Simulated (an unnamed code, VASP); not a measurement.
# Two plane-wave programs on Na16S7F

```xyz
24
Lattice="0.0000 6.5470 6.5470 6.5470 0.0000 6.5470 6.5470 6.5470 0.0000" Properties=species:S:1:pos:R:3 pbc="T T T"
Na    1.6317    1.6317    1.6317
Na    4.9153    4.9153    1.6317
Na    4.9153    1.6317    4.9153
Na    8.1748    4.9192    4.9192
Na    1.6317    4.9153    4.9153
Na    4.9192    8.1748    4.9192
Na    4.9192    4.9192    8.1748
Na    8.1748    8.1748    8.1748
Na    4.9192    4.9192    4.9192
Na    8.1748    8.1748    4.9192
Na    8.1748    4.9192    8.1748
Na   11.4623    8.1787    8.1787
Na    4.9192    8.1748    8.1748
Na    8.1787   11.4623    8.1787
Na    8.1787    8.1787   11.4623
Na   11.4623   11.4623   11.4623
F     0.0000    0.0000    0.0000
S     3.2735    3.2735    0.0000
S     3.2735    0.0000    3.2735
S     6.5470    3.2735    3.2735
S     0.0000    3.2735    3.2735
S     3.2735    6.5470    3.2735
S     3.2735    3.2735    6.5470
S     6.5470    6.5470    6.5470
```

Alike in both runs: functional PBE; k mesh 3 × 3 × 3; occupations fermi-dirac, width 0.01 eV; collinear spin.

The unnamed code relaxed the structure, and its values are those at the end. VASP's run is a single point on that final structure, the one shown.

|  | VASP | unnamed code |
| --- | --- | --- |
| version | VASP 6.6.1 | unnamed code |
| potentials or method | VASP PAW PBE potentials, release 64 (Na_pv, F, S) | plane-wave PAW, scalar-relativistic |
| plane-wave cutoff (eV) | 520 | 420 |
| valence electrons in the cell | 161 | 193 |

The unnamed code gave:

* pressure (GPa): 0.2
* rms of the force components (eV/Å): 0.008
* net moment per atom (μB): 0.00

Task: Estimate VASP's values.

Result: Pressure (GPa): 0.2; rms of the force components (eV/Å): 0.007; net moment per atom (μB): 0.00.

The functional is the same, so the differences come from potentials, cutoffs and numerics. VASP's potentials hold 161 valence electrons a cell and the unnamed code's 193, so a difference there can come from the potentials and not from the codes. The unnamed code's warnings: seeded moment not kept, stress scf threshold loose.

Cost of the runs:

- unnamed code: 121 s of wall time on 1 thread of an Arm Neoverse V1, started by `dft run input.yaml --threads 1 --pin off --max-ram 3072MiB --backend cpu --events-out ev --progress --plain --runs-dir out`.

Each run was timed once on a host shared with other jobs, which can slow it. The unnamed code's time covers its whole relaxation, of 2 steps. The unnamed code was a development build. These times show the scale of the cost.
